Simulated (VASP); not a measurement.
# BaTiO3 (Amm2) in VASP: relaxation of shape and atoms at fixed volume with PBEsol

Aim: the relaxation of shape and atoms at fixed volume of BaTiO3 with PBEsol.

Everything below comes from runs of VASP 6.6.1. Logs are shortened: lines on timing, memory, paths and dates and some standing lists are left out, and cuts for length are marked.

## 1. The cell of the first run

The typed cell holds 5 atoms: a = 3.860 Å, b = 3.861 Å, c = 3.861 Å, α = 90.00°, β = 90.00°, γ = 90.00°.

## 2. Relaxation of shape and atoms at fixed volume, PBEsol (11.51 Å³/atom)

INCAR reads:

```
SYSTEM = BaTiO3
PREC     = Accurate       ! precision mode
ENCUT    = 600            ! plane-wave cutoff, eV
EDIFF    = 1E-7           ! SCF threshold, eV
ISMEAR   = 0              ! smearing method
SIGMA    = 0.02           ! smearing width, eV
LREAL    = .False.        ! projectors in reciprocal space
LASPH    = .True.         ! aspherical terms in the spheres
NELM     = 120            ! most SCF steps
ALGO     = Normal         ! electronic algorithm
ISIF     = 4              ! what is computed and relaxed
LWAVE    = .False.        ! write WAVECAR
LCHARG   = .False.        ! write CHGCAR
GGA      = PS             ! functional
IBRION   = 2              ! ionic algorithm
NSW      = 50             ! ionic steps
EDIFFG   = -0.01          ! ionic threshold
GGA_COMPAT= .False.      
NELMIN   = 4
```

KPOINTS reads:

```
Automatic mesh
0
Gamma
  8 8 8
  0 0 0
```

POSCAR reads:

```
BaTiO3
1.0
    3.8604905095      0.0000000000      0.0000000000
    0.0000000000      2.7302471001      2.7302667012
    0.0000000000     -2.7302471001      2.7302667012
Ba Ti O
1 1 3
Direct
    0.0000000000     -0.0004300124     -0.0004300124
    0.5000000000      0.5000192988      0.5000192988
    0.0000000000      0.4991325874      0.4991325874
    0.5000000000      0.4991327300      0.9990253963
    0.5000000000      0.9990253963      0.4991327300
```

Potentials or basis: VASP PAW PBE potentials, release 64 (Ba_sv, Ti_sv, O).

The run is started by

```bash
$ cat potpaw_PBE.64/Ba_sv/POTCAR potpaw_PBE.64/Ti_sv/POTCAR potpaw_PBE.64/O/POTCAR > POTCAR
$ mpirun -np 1 vasp_std > vasp.out
```

OUTCAR:

```text
SYSTEM = BaTiO3
   PREC = Accurate
   ENCUT = 600
   EDIFF = 1E-7
   ISMEAR = 0
   LREAL = .False.
   LASPH = .True.
   NELM = 120
   ISIF = 4
   GGA = PS
   IBRION = 2
   NSW = 50
   EDIFFG = -0.01
   NELMIN = 4

 ion  position               nearest neighbor table
   1  0.000  1.000  1.000-   3 2.73   4 2.73   5 2.73   4 2.73   5 2.73   3 2.73   3 2.73   5 2.73
                             4 2.73   5 2.73   4 2.73   3 2.73   2 3.34   2 3.34   2 3.34   2 3.34
   2  0.500  0.500  0.500-   4 1.93   5 1.93   3 1.93   3 1.93   5 1.93   4 1.93   1 3.34   1 3.34
                             1 3.34   1 3.34   1 3.34   1 3.34   1 3.35   1 3.35
   3  0.000  0.499  0.499-   2 1.93   2 1.93   1 2.73   1 2.73   1 2.73   1 2.73
   4  0.500  0.499  0.999-   2 1.93   2 1.93   1 2.73   1 2.73   1 2.73   1 2.73
   5  0.500  0.999  0.499-   2 1.93   2 1.93   1 2.73   1 2.73   1 2.73   1 2.73

  LATTYP: Found a simple tetragonal cell.
 ALAT       =     3.8611663377
 C/A-ratio  =     0.9998249679

  Lattice vectors:

 A1 = (   0.0000000000,   2.7302471001,   2.7302667012)
 A2 = (   0.0000000000,  -2.7302471001,   2.7302667012)
 A3 = (   3.8604905095,   0.0000000000,   0.0000000000)

Analysis of symmetry for initial positions (statically):
=====================================================================
 Subroutine PRICEL returns:
 Original cell was already a primitive cell.

 Routine SETGRP: Setting up the symmetry group for a
 simple tetragonal supercell.

 Subroutine GETGRP returns: Found  4 space group operations
 (whereof  4 operations were pure point group operations)
 out of a pool of 16 trial point group operations.

The static configuration has the point symmetry C_2v.

Analysis of symmetry for dynamics (positions and initial velocities):
=====================================================================
 Subroutine PRICEL returns:
 Original cell was already a primitive cell.

 Routine SETGRP: Setting up the symmetry group for a
 simple tetragonal supercell.

 Subroutine GETGRP returns: Found  4 space group operations
 (whereof  4 operations were pure point group operations)
 out of a pool of 16 trial point group operations.

The dynamic configuration has the point symmetry C_2v.

 Subroutine INISYM returns: Found  4 space group operations
 (whereof  4 operations are pure point group operations),
 and found     1 'primitive' translations

----------------------------------------------------------------------------------------

                                     Primitive cell

  volume of cell :      57.5545

  direct lattice vectors                    reciprocal lattice vectors
     3.860490509  0.000000000  0.000000000     0.259034441  0.000000000  0.000000000
     0.000000000  2.730247100  2.730266701     0.000000000  0.183133607  0.183132292
     0.000000000 -2.730247100  2.730266701     0.000000000 -0.183133607  0.183132292

  length of vectors
     3.860490509  3.861166338  3.861166338     0.259034441  0.258989101  0.258989101

  position of ions in fractional coordinates (direct lattice)
     0.000000000  0.999569988  0.999569988
     0.500000000  0.500019299  0.500019299
     0.000000000  0.499132587  0.499132587
     0.500000000  0.499132730  0.999025396
     0.500000000  0.999025396  0.499132730

  ion indices of the primitive-cell ions
   primitive index   ion index
                 1           1
                 2           2
                 3           3
                 4           4
                 5           5

----------------------------------------------------------------------------------------

 KPOINTS: Automatic mesh

[... 75 lines left out ...]
   POTIM  = 0.5000    time-step for ionic-motion
   TEBEG  =    0.0;   TEEND  =   0.0 temperature during run
   PSTRESS=    0.0 pullay stress
   NELECT =      40.0000    total number of electrons
   NUPDOWN=      -1.0000    fix difference up-down
   EMIN   =  10.00;   EMAX   =-10.00  energy-range for DOS
   EFERMI =   0.00;   METHOD = LEGACY
   ISMEAR =     0;   SIGMA  =   0.02  broadening in eV -4-tet -1-fermi 0-gaus
   EFERMI_NEDOS =   21; number of points for ismear=-14 and -15
   IALGO  =     38    algorithm
   IMIX   =      4    mixing-type and parameters
     AMIX     =   0.40;   BMIX     =  1.00
     AMIX_MAG =   1.60;   BMIX_MAG =  1.00
  volume/ion in A,a.u.               =      11.51        77.68
  Fermi-wavevector in a.u.,A,eV,Ry     =   1.450112  2.740315 28.610683  2.102826
  Thomas-Fermi vector in A             =   2.567762
   LORBIT       =      0    0 simple, 1 ext, 2 COOP (PROOUT), +10 PAW based schemes
   GGA     = PS    functional components
   LHFCALC =     F    Hartree Fock is set to
   AEXX    =    0.0000 exact exchange contribution
   IVDW    =     0    specifies the selected vdW correction
   LEPSILON=     F    determine dielectric tensor
   LRPA    =     F    only Hartree local field effects (RPA)
 conjugate gradient relaxation of ions
 non-spin polarized calculation
 Gauss-broadening in eV      SIGMA  =   0.02
  energy-cutoff  :      600.00
  volume of cell :       57.55
 maximum number of plane-waves:      1936
 NGX is ok and might be reduce to    32

--------------------------------------- Ionic step        1  -------------------------------------------

 number of electron      39.9999996 magnetization

 Free energy of the ion-electron system (eV)
  ---------------------------------------------------
  ext. energy  EPLUGINS =         0.00000000
  ---------------------------------------------------
  free energy    TOTEN  =       -41.64131330 eV

  energy without entropy =      -41.64131330  energy(sigma->0) =      -41.64131330

------------------------ aborting loop because EDIFF is reached ----------------------------------------

  FORCE on cell =-STRESS in cart. coord.  units (eV):
  Direction    XX          YY          ZZ          XY          YZ          ZX
  --------------------------------------------------------------------------------------
  -------------------------------------------------------------------------------------
  Total        7.4447455      7.4267862      7.4261010      0.0000000      0.0000000      0.0000000
  in kB      207.2435040    206.7435620    206.7244868      0.0000000      0.0000000      0.0000000
  external PRESSURE =     206.9038509 kB  Pullay stress =       0.0000000 kB

 VOLUME and BASIS-vectors are now :
 -----------------------------------------------------------------------------
  energy-cutoff  :      600.00
  volume of cell :       57.55
      direct lattice vectors                 reciprocal lattice vectors
     3.860490509  0.000000000  0.000000000     0.259034441  0.000000000  0.000000000
     0.000000000  2.730247100  2.730266701     0.000000000  0.183133607  0.183132292
     0.000000000 -2.730247100  2.730266701     0.000000000 -0.183133607  0.183132292

 POSITION                                       TOTAL-FORCE (eV/Angst)
 -----------------------------------------------------------------------------------
      0.00000      0.00000      5.45819         0.000000     -0.000000     -0.002494
      1.93025      0.00000      2.73037         0.000000     -0.000000     -0.010382
      0.00000      0.00000      2.72553         0.000000     -0.000000     -0.000581
      1.93025     -1.36483      4.09037         0.000000     -0.007267      0.006728
      1.93025      1.36483      4.09037         0.000000      0.007267      0.006728
 -----------------------------------------------------------------------------------
    total drift:                                0.000000      0.000000     -0.000754

  FREE ENERGIE OF THE ION-ELECTRON SYSTEM (eV)
  ---------------------------------------------------
  free  energy   TOTEN  =       -41.6413133043 eV

  energy  without entropy=      -41.6413133043  energy(sigma->0) =      -41.64131330

--------------------------------------- Ionic step        2  -------------------------------------------

 number of electron      39.9999996 magnetization

 Free energy of the ion-electron system (eV)
  ---------------------------------------------------
  ext. energy  EPLUGINS =         0.00000000
  ---------------------------------------------------
  free energy    TOTEN  =       -41.64132563 eV

  energy without entropy =      -41.64132563  energy(sigma->0) =      -41.64132563

 E-fermi :   4.6801     XC(G=0): -12.0957

 val. band max:        4.5678985439   @ k =   0.5000   0.5000   0.5000
 cond. band min:       6.4636200044   @ k =   0.0000   0.0000   0.0000
 fundamental gap:      1.8957214604
 Fermi energy:         4.6801440401

 k-point     1 :       0.0000    0.0000    0.0000
  band No.  band energies     occupation
      1     -51.3299      2.00000
      2     -27.7278      2.00000
      3     -27.7278      2.00000
      4     -27.7278      2.00000
      5     -20.0036      2.00000
      6     -12.4639      2.00000
[... 637 lines left out ...]
     23       8.9557      0.00000
     24      10.2719      0.00000

 [... further k-points ...]

------------------------ aborting loop because EDIFF is reached ----------------------------------------

  FORCE on cell =-STRESS in cart. coord.  units (eV):
  Direction    XX          YY          ZZ          XY          YZ          ZX
  --------------------------------------------------------------------------------------
  -------------------------------------------------------------------------------------
  Total        7.4271569      7.4276210      7.4276853      0.0000000      0.0000000      0.0000000
  in kB      206.7538805    206.7667996    206.7685886      0.0000000      0.0000000      0.0000000
  external PRESSURE =     206.7630896 kB  Pullay stress =       0.0000000 kB

 VOLUME and BASIS-vectors are now :
 -----------------------------------------------------------------------------
  energy-cutoff  :      600.00
  volume of cell :       57.55
      direct lattice vectors                 reciprocal lattice vectors
     3.860944996  0.000000000  0.000000000     0.259003949  0.000000000  0.000000000
     0.000000000  2.730095427  2.730096976     0.000000000  0.183143781  0.183143677
     0.000000000 -2.730095427  2.730096976     0.000000000 -0.183143781  0.183143677

 POSITION                                       TOTAL-FORCE (eV/Angst)
 -----------------------------------------------------------------------------------
      0.00000      0.00000      5.45773         0.000000      0.000000     -0.002801
      1.93047      0.00000      2.72970         0.000000      0.000000     -0.008224
      0.00000      0.00000      2.72533         0.000000      0.000000      0.003216
      1.93047     -1.36511      4.09044         0.000000     -0.000697      0.003905
      1.93047      1.36511      4.09044         0.000000      0.000697      0.003905
 -----------------------------------------------------------------------------------
    total drift:                                0.000000      0.000000     -0.001075

  FREE ENERGIE OF THE ION-ELECTRON SYSTEM (eV)
  ---------------------------------------------------
  free  energy   TOTEN  =       -41.6413256294 eV

  energy  without entropy=      -41.6413256294  energy(sigma->0) =      -41.64132563

 reached required accuracy - stopping structural energy minimisation
```

Run time: 6.6 min. Hardware: 1 thread of Oxide Virtual Turin-like, shared host; peak memory 0.29 GiB.

What came out:

```yaml
Free_energy: -41.6413 eV
Energy_gained_by_relaxing: 0.0 meV/atom
Ionic_steps: 2
Pressure_after_relaxing: 20.7 GPa
Largest_force_after_relaxing: 0.008 eV/Å
Band_gap_on_the_k_mesh: 1.90 eV (least direct gap 1.91 eV)
```

Forces in eV/Å, atoms in the order of the input:
```
Ba   0.000  0.000 -0.003
Ti   0.000  0.000 -0.008
O    0.000  0.000  0.003
O    0.000 -0.001  0.004
O    0.000  0.001  0.004
```

Final structure:
```
CELL_PARAMETERS angstrom
3.86095 0.00000 0.00000
0.00000 2.73010 2.73010
0.00000 -2.73010 2.73010
ATOMIC_POSITIONS crystal
Ba 0.00000 0.99955 0.99955
Ti 0.50000 0.49993 0.49993
O 0.00000 0.49913 0.49913
O 0.50000 0.49913 0.99915
O 0.50000 0.99915 0.49913
```

Caveat: the PAW data sets were made with another functional, which shifts forces and pressure a little; spin-orbit coupling is left out, which moves the levels of the heavy elements. A k mesh can miss the band edges.
